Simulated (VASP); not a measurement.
# Li2O (Fm-3m) in VASP: settings compared

The runs below take Li2O through single point, relaxation of cell and atoms, with PBE, PBE+D3(BJ), PBE+D4, PBEsol+D3(BJ), PBEsol+D4.

Everything below comes from runs of VASP 6.6.1. Logs are shortened: lines on timing, memory, paths and dates and some standing lists are left out, and cuts for length are marked.

**1. The cell of the first run**

It takes space group Fm-3m (No. 225, cubic). Conventional cell: a = 4.654 Å, b = 4.654 Å, c = 4.654 Å, α = 90.00°, β = 90.00°, γ = 90.00°. O (site symmetry m-3m) has 8 Li at 2.02 Å within 2.7 Å. Li (site symmetry -43m) has 4 O at 2.02 Å and 6 Li at 2.33 Å within 2.7 Å.

**2. Single point, PBE**

File INCAR:

```
PREC = Accurate ; ENCUT = 750
EDIFF = 1E-6 ; ISMEAR = 0
SIGMA = 0.028000000000000004 ; LREAL = False
LASPH = True ; NELM = 120
ALGO = Normal ; ISIF = 2
LWAVE = False ; LCHARG = True
GGA = PE ; LELF = True
LVHAR = True ; NBANDS = 13
GGA_COMPAT = False
```

File KPOINTS:

```
Automatic mesh
0
Gamma
  10 10 10
```

File POSCAR:

```
Li2O
1.0
    0.0000000000      2.3268543819      2.3268543819
    2.3268543819      0.0000000000      2.3268543819
    2.3268543819      2.3268543819      0.0000000000
O Li
1 2
Direct
    0.0000000000      0.0000000000      0.0000000000
    0.2500000000      0.2500000000      0.2500000000
    0.7500000000      0.7500000000      0.7500000000
```

Potentials or basis: VASP PAW PBE potentials, release 64 (O, Li_sv).

Command:

```
$ cat potpaw_PBE.64/O/POTCAR potpaw_PBE.64/Li_sv/POTCAR > POTCAR
$ mpirun -np 1 vasp_std > vasp.out
```

OUTCAR:

```text
PREC = Accurate
   ENCUT = 750
   EDIFF = 1E-6
   ISMEAR = 0
   LREAL = False
   LASPH = True
   NELM = 120
   ISIF = 2
   GGA = PE

 ion  position               nearest neighbor table
   1  0.000  0.000  0.000-   3 2.02   3 2.02   3 2.02   2 2.02   3 2.02   2 2.02   2 2.02   2 2.02

   2  0.250  0.250  0.250-   1 2.02   1 2.02   1 2.02   1 2.02   3 2.33   3 2.33   3 2.33   3 2.33
                             3 2.33   3 2.33
   3  0.750  0.750  0.750-   1 2.02   1 2.02   1 2.02   1 2.02   2 2.33   2 2.33   2 2.33   2 2.33
                             2 2.33   2 2.33

  LATTYP: Found a face centered cubic cell.
 ALAT       =     4.6537087638

  Lattice vectors:

 A1 = (   0.0000000000,   2.3268543819,   2.3268543819)
 A2 = (   2.3268543819,   0.0000000000,   2.3268543819)
 A3 = (   2.3268543819,   2.3268543819,   0.0000000000)

Analysis of symmetry for initial positions (statically):
=====================================================================
 Subroutine PRICEL returns:
 Original cell was already a primitive cell.

 Routine SETGRP: Setting up the symmetry group for a
 face centered cubic supercell.

 Subroutine GETGRP returns: Found 48 space group operations
 (whereof 48 operations were pure point group operations)
 out of a pool of 48 trial point group operations.

The static configuration has the point symmetry O_h .

Analysis of symmetry for dynamics (positions and initial velocities):
=====================================================================
 Subroutine PRICEL returns:
 Original cell was already a primitive cell.

 Routine SETGRP: Setting up the symmetry group for a
 face centered cubic supercell.

 Subroutine GETGRP returns: Found 48 space group operations
 (whereof 48 operations were pure point group operations)
 out of a pool of 48 trial point group operations.

The dynamic configuration has the point symmetry O_h .

 Subroutine INISYM returns: Found 48 space group operations
 (whereof 48 operations are pure point group operations),
 and found     1 'primitive' translations

----------------------------------------------------------------------------------------

                                     Primitive cell

  volume of cell :      25.1963

  direct lattice vectors                    reciprocal lattice vectors
     0.000000000  2.326854382  2.326854382    -0.214882377  0.214882377  0.214882377
     2.326854382  0.000000000  2.326854382     0.214882377 -0.214882377  0.214882377
     2.326854382  2.326854382  0.000000000     0.214882377  0.214882377 -0.214882377

  length of vectors
     3.290669025  3.290669025  3.290669025     0.372187194  0.372187194  0.372187194

  position of ions in fractional coordinates (direct lattice)
     0.000000000  0.000000000  0.000000000
     0.250000000  0.250000000  0.250000000
     0.750000000  0.750000000  0.750000000

  ion indices of the primitive-cell ions
   primitive index   ion index
                 1           1
                 2           2
                 3           3

----------------------------------------------------------------------------------------

 KPOINTS: Automatic mesh

Automatic generation of k-mesh.
 Grid dimensions read from file:
 generate k-points for:   10   10   10

 Generating k-lattice:

  Cartesian coordinates                     Fractional coordinates (reciprocal lattice)
    -0.021488238  0.021488238  0.021488238     0.100000000  0.000000000  0.000000000
     0.021488238 -0.021488238  0.021488238     0.000000000  0.100000000  0.000000000
     0.021488238  0.021488238 -0.021488238     0.000000000  0.000000000  0.100000000

  Length of vectors
     0.037218719  0.037218719  0.037218719

  Shift w.r.t. Gamma in fractional coordinates (k-lattice)
     0.000000000  0.000000000  0.000000000

 Subroutine IBZKPT returns following result:
 ===========================================

 Found     47 irreducible k-points:

 Following reciprocal coordinates:
            Coordinates               Weight
  0.000000  0.000000  0.000000      1.000000
  0.100000  0.000000  0.000000      8.000000
  0.200000  0.000000  0.000000      8.000000
  0.300000  0.000000  0.000000      8.000000
  0.400000  0.000000  0.000000      8.000000
  0.500000  0.000000  0.000000      4.000000
[... 16 lines left out ...]
  0.300000  0.300000  0.000000      6.000000
  0.400000  0.300000  0.000000     24.000000
 [... further k-points ...]
   k-points           NKPTS =     47   k-points in BZ     NKDIM =     47   number of bands    NBANDS=     13
   number of dos      NEDOS =    301   number of ions     NIONS =      3
   total plane-waves  NPLWV =  27000
   dimension x,y,z NGX =    30 NGY =   30 NGZ =   30
   dimension x,y,z NGXF=    60 NGYF=   60 NGZF=   60
   ions per type =               1   2
   NGX,Y,Z   is equivalent  to a cutoff of  15.16, 15.16, 15.16 a.u.
   NGXF,Y,Z  is equivalent  to a cutoff of  30.31, 30.31, 30.31 a.u.
 SYSTEM =  unknown system
   PREC   = accura    normal or accurate (medium, high low for compatibility)
   ISTART =      0    job   : 0-new  1-cont  2-samecut
   ICHARG =      2    charge: 1-file 2-atom 10-const
   ISPIN  =      1    spin polarized calculation?
   LNONCOLLINEAR =      F non collinear calculations
   LSORBIT =      F    spin-orbit coupling
   LASPH  =      T    aspherical Exc in radial PAW
   ENCUT  =  750.0 eV  55.12 Ry    7.42 a.u.   7.35  7.35  7.35*2*pi/ulx,y,z
   NELM   =    120;   NELMIN=  2; NELMDL= -5     # of ELM steps
   EDIFF  = 0.1E-05   stopping-criterion for ELM
   LREAL  =      F    real-space projection
   EDIFFG = 0.1E-04   stopping-criterion for IOM
   NSW    =      0    number of steps for IOM
   IBRION =     -1    ionic relax: 0-MD 1-quasi-New 2-CG
   NFREE  =      0    steps in history (QN), initial steepest desc. (CG)
   ISIF   =      2    stress and relaxation
   ISYM   =      2    0-nonsym 1-usesym 2-fastsym
   POTIM  = 0.5000    time-step for ionic-motion
   TEBEG  =    0.0;   TEEND  =   0.0 temperature during run
   PSTRESS=    0.0 pullay stress
   NELECT =      12.0000    total number of electrons
   NUPDOWN=      -1.0000    fix difference up-down
   EMIN   =  10.00;   EMAX   =-10.00  energy-range for DOS
   EFERMI =   0.00;   METHOD = LEGACY
   ISMEAR =     0;   SIGMA  =   0.03  broadening in eV -4-tet -1-fermi 0-gaus
   EFERMI_NEDOS =   21; number of points for ismear=-14 and -15
   IALGO  =     38    algorithm
   IMIX   =      4    mixing-type and parameters
     AMIX     =   0.40;   BMIX     =  1.00
     AMIX_MAG =   1.60;   BMIX_MAG =  1.00
  volume/ion in A,a.u.               =       8.40        56.68
  Fermi-wavevector in a.u.,A,eV,Ry     =   1.278467  2.415951 22.238406  1.634477
  Thomas-Fermi vector in A             =   2.411008
   LORBIT       =      0    0 simple, 1 ext, 2 COOP (PROOUT), +10 PAW based schemes
   GGA     = PE    functional components
   LHFCALC =     F    Hartree Fock is set to
   AEXX    =    0.0000 exact exchange contribution
   IVDW    =     0    specifies the selected vdW correction
   LEPSILON=     F    determine dielectric tensor
   LRPA    =     F    only Hartree local field effects (RPA)
 non-spin polarized calculation
 Gauss-broadening in eV      SIGMA  =   0.03
  energy-cutoff  :      750.00
  volume of cell :       25.20
 maximum number of plane-waves:      1211
 NGX is ok and might be reduce to    30
   NGX = 15   NGY = 15   NGZ = 15

 number of electron      11.9999997 magnetization

 Free energy of the ion-electron system (eV)
  ---------------------------------------------------
  ext. energy  EPLUGINS =         0.00000000
  ---------------------------------------------------
  free energy    TOTEN  =       -14.35442421 eV

  energy without entropy =      -14.35442421  energy(sigma->0) =      -14.35442421

 E-fermi :   1.3948     XC(G=0):  -9.6599

 val. band max:        1.2184559175   @ k =   0.0000   0.0000   0.0000
 cond. band min:       6.1543378613   @ k =   0.5000   0.5000   0.0000
 fundamental gap:      4.9358819438
 Fermi energy:         1.3948404017

 k-point     1 :       0.0000    0.0000    0.0000
  band No.  band energies     occupation
      1     -41.8082      2.00000
      2     -41.5013      2.00000
      3     -14.1937      2.00000
      4       1.2185      2.00000
      5       1.2185      2.00000
      6       1.2185      2.00000
      7       6.3252      0.00000
      8      13.0285      0.00000
      9      13.0285      0.00000
     10      13.0285      0.00000
     11      19.9870      0.00000
     12      19.9870      0.00000
     13      19.9870      0.00000

 k-point     2 :       0.1000    0.0000    0.0000
  band No.  band energies     occupation
      1     -41.7996      2.00000
      2     -41.5077      2.00000
      3     -14.1744      2.00000
      4       0.8830      2.00000
      5       1.1726      2.00000
      6       1.1726      2.00000
      7       6.6014      0.00000
      8      13.0369      0.00000
      9      13.1705      0.00000
     10      13.1705      0.00000
     11      18.9788      0.00000
     12      18.9788      0.00000
     13      20.3045      0.00000

 k-point     3 :       0.2000    0.0000    0.0000
  band No.  band energies     occupation
      1     -41.7747      2.00000
      2     -41.5267      2.00000
      3     -14.1215      2.00000
      4       0.1139      2.00000
      5       1.0575      2.00000
      6       1.0575      2.00000
      7       7.2984      0.00000
      8      12.9372      0.00000
      9      13.4341      0.00000
     10      13.4341      0.00000
     11      17.9832      0.00000
     12      17.9832      0.00000
     13      21.1536      0.00000

 k-point     4 :       0.3000    0.0000    0.0000
  band No.  band energies     occupation
      1     -41.7370      2.00000
      2     -41.5571      2.00000
      3     -14.0527      2.00000
      4      -0.6991      2.00000
      5       0.9242      2.00000
      6       0.9242      2.00000
      7       8.2406      0.00000
      8      12.5082      0.00000
      9      13.4635      0.00000
     10      13.4635      0.00000
     11      17.8894      0.00000
     12      17.8894      0.00000
     13      22.2556      0.00000

 k-point     5 :       0.4000    0.0000    0.0000
  band No.  band energies     occupation
      1     -41.6913      2.00000
      2     -41.5969      2.00000
      3     -13.9937      2.00000
      4      -1.2868      2.00000
      5       0.8226      2.00000
      6       0.8226      2.00000
      7       9.3366      0.00000
      8      11.6858      0.00000
      9      13.2665      0.00000
     10      13.2665      0.00000
     11      18.4458      0.00000
     12      18.4458      0.00000
     13      23.2319      0.00000
[... 257 lines left out ...]
 k-point    22 :      -0.2000    0.2000    0.0000
  band No.  band energies     occupation
      1     -41.7282      2.00000
      2     -41.5632      2.00000
      3     -14.0313      2.00000
      4      -0.5800      2.00000
      5       0.3766      2.00000
      6       0.9539      2.00000
      7       8.3274      0.00000
      8      12.0134      0.00000
      9      13.8525      0.00000
     10      15.0624      0.00000
     11      15.1814      0.00000
     12      20.1126      0.00000
     13      23.3759      0.00000

 k-point    23 :       0.3000    0.3000    0.0000
  band No.  band energies     occupation
      1     -41.7300      2.00000
      2     -41.5584      2.00000
      3     -14.0165      2.00000
      4      -0.0416      2.00000
      5       0.2983      2.00000
      6       0.2983      2.00000
      7       7.0412      0.00000
      8      13.8667      0.00000
      9      13.8667      0.00000
     10      14.8075      0.00000
     11      15.1757      0.00000
     12      22.4156      0.00000
     13      24.2323      0.00000

 k-point    24 :       0.4000    0.3000    0.0000
  band No.  band energies     occupation
      1     -41.7082      2.00000
      2     -41.5753      2.00000
      3     -13.9739      2.00000
      4      -0.4035      2.00000
      5       0.1636      2.00000
      6       0.2018      2.00000
      7       7.0232      0.00000
      8      13.6439      0.00000
      9      14.0650      0.00000
     10      15.1004      0.00000
     11      15.9455      0.00000
     12      22.0584      0.00000
     13      23.0867      0.00000

 [... further k-points ...]

------------------------ aborting loop because EDIFF is reached ----------------------------------------

  FORCE on cell =-STRESS in cart. coord.  units (eV):
  Direction    XX          YY          ZZ          XY          YZ          ZX
  --------------------------------------------------------------------------------------
  -------------------------------------------------------------------------------------
  Total       -0.2708559     -0.2708559     -0.2708559      0.0000000     -0.0000000     -0.0000000
  in kB      -17.2230973    -17.2230973    -17.2230973      0.0000000     -0.0000000     -0.0000000
  external PRESSURE =     -17.2230973 kB  Pullay stress =       0.0000000 kB

 VOLUME and BASIS-vectors are now :
 -----------------------------------------------------------------------------
  energy-cutoff  :      750.00
  volume of cell :       25.20
      direct lattice vectors                 reciprocal lattice vectors
     0.000000000  2.326854382  2.326854382    -0.214882377  0.214882377  0.214882377
     2.326854382  0.000000000  2.326854382     0.214882377 -0.214882377  0.214882377
     2.326854382  2.326854382  0.000000000     0.214882377  0.214882377 -0.214882377

 POSITION                                       TOTAL-FORCE (eV/Angst)
 -----------------------------------------------------------------------------------
      0.00000      0.00000      0.00000        -0.000000      0.000000     -0.000000
      1.16343      1.16343      1.16343         0.000000      0.000000      0.000000
      3.49028      3.49028      3.49028        -0.000000     -0.000000     -0.000000
 -----------------------------------------------------------------------------------
    total drift:                                0.000000     -0.000000      0.000000

  FREE ENERGIE OF THE ION-ELECTRON SYSTEM (eV)
  ---------------------------------------------------
  free  energy   TOTEN  =       -14.3544242078 eV

  energy  without entropy=      -14.3544242078  energy(sigma->0) =      -14.35442421
```

Run time: 19 s. Hardware: 1 thread of Intel Xeon 6975P-C, shared host; peak memory 0.17 GiB.

What came out:

* Free energy: -14.3544 eV
* Pressure: -1.7 GPa
* Band gap on the k mesh: 4.94 eV, indirect (least direct gap 5.11 eV)

A k mesh can miss the band edges.

(Part 1 of 2 ends here.)
